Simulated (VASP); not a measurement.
Set up this calculation in VASP 6.6.1, as the native input.

```
Task                   : single point
Functional             : PBE
Dispersion             : D3(BJ)
Potentials or basis    : VASP PAW PBE potentials, release 64 (Sn_d, S, F)
Cutoff                 : 520 eV
k mesh                 : 2 × 2 × 3
Occupations            : gaussian, width 0.05 eV
Spin                   : collinear spin, zero start
Starting moments       : [0.0, 0.0, 0.0, 0.0, 0.0, 0.0, 0.0, 0.0, 0.0, 0.0, 0.0, 0.0, 0.0] μB
Dipole correction      : no
Further INCAR settings : ALGO = Normal; EDIFF = 1e-06; NBANDS = 72
```

The structure of Sn4S8F (a cell with a defect) lies in POSCAR:

```
Sn4S8F
1.0
   -3.6050000000     -6.2440430000      0.0000000000
    5.4075000000     -3.1220220000      0.0000000000
    0.0000000000      0.0000000000      5.4600000000
Sn S F
4 8 1
Direct
    0.7584880798      0.4974240458      0.0457223443
    0.5150806160     -0.0038236485     -0.0253001832
    0.2553620602      0.4893925524     -0.0332355311
   -0.0080970336     -0.0035296914     -0.0421386447
    0.5341151636      0.6473942052      0.7439260073
    0.4959335699      0.3134950568      0.2632183150
    0.2583426435      0.1520608839      0.6967137363
    0.2450525180      0.8425746329      0.2263994505
   -0.0178354606      0.6445346583      0.7296670330
    0.0192307546      0.3164338179      0.2610051282
    0.7526393502      0.1807833301      0.7144531136
    0.7554990027      0.8469782533      0.2750866300
    0.2778562610      0.6316622877      0.4608490842
```

These files were run (other wordings do the same):

INCAR

```
SYSTEM = Sn4S8F
PREC = Accurate
ENCUT = 520
EDIFF = 1E-6
ISMEAR = 0
SIGMA = 0.05
LREAL = .False.
LASPH = .True.
NELM = 150
ALGO = Normal
ISIF = 2
LWAVE = .False.
LCHARG = .False.
ISPIN = 2
MAGMOM = 0 0 0 0 0 0 0 0 0 0 0 0 0
LORBIT = 11
GGA = PE
IVDW = 12
NBANDS = 72
```

KPOINTS

```
regular mesh
0
Gamma
  2 2 3
  0 0 0
```

Potentials or basis: VASP PAW PBE potentials, release 64 (Sn_d, S, F).

Command:

```sh
$ cat potpaw_PBE.64/Sn_d/POTCAR potpaw_PBE.64/S/POTCAR potpaw_PBE.64/F/POTCAR > POTCAR
$ mpirun -np 1 vasp_std > vasp.out
```

Results of the run:

```
Pressure                                              : 7.9 GPa
Largest force                                         : 0.049 eV/Å
Net moment                                            : 0.00 μB per cell
Valence electrons inside the program's atomic spheres : Sn 12.32, 12.29, 12.22 (each value once); S 3.72, 3.71, 3.69, 3.62 (each value once); F 6.05
Dispersion energy per atom                            : -0.350 eV
```

Caveat: the k points lie up to 0.50 Å⁻¹ apart.

It took 6.1 min on 1 thread of Intel(R) Xeon(R) Platinum 8488C (Sapphire Rapids) (shared host), peak memory 0.5 GiB.
